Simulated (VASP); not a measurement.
The system is FeO.

```
Fe O
1.0
     3.04589    0.00000    0.00000
     0.00000    3.04589    0.00000
     0.00000    0.00000    5.46421
Fe O
2 2
Cartesian
  1.5229 0.0000 2.7321
  0.0000 1.5229 0.0000
  1.5229 1.5229 1.3661
  1.5229 1.5229 4.0982
```

Base run:

| Property | Result |
| --- | --- |
| Program | VASP 6.6.1 |
| Functional | PBEsol |
| Potentials or basis | VASP PAW PBE potentials, release 64 (Fe, O) |
| Cutoff | 520 eV |
| k mesh | 9 × 9 × 5 |
| Occupations | fermi-dirac, width 0.05 eV |
| Spin | collinear spin |
| Starting moments | [-2.68, 0.05, 0.0, 0.0] μB |

Its results: pressure -27.3 GPa; net moment -3.46 μB per cell; site moments Fe -3.27, +0.02; O -0.07 μB.

Problem. The run is repeated on the same cell with these changes: spin from collinear spin to collinear spin, antiferromagnetic start; moments at the start from [-2.68, 0.05, 0.0, 0.0] to [3.0, -3.0, 0.0, 0.0]. What comes out?

Solution. Pressure -18.2 GPa; net moment 0.00 μB per cell; site moments Fe +3.32, -3.32; O +0.00 μB.

Caveats: the PAW data sets were made with another functional, which shifts forces and pressure a little; the stress differs along the axes, from -33 to -21 GPa (at least some runs); the cell stands under tension (at least some runs).

Timing: of two timed runs behind this (PBEsol single point; inputs of 4 atoms), the shorter took 53 s of wall time and the longer 3.4 min, on one MPI rank of Intel Xeon 6975P-C (Granite Rapids). Launch command: `mpirun -np 1 vasp_std > vasp.out`. The hosts were shared with other jobs.
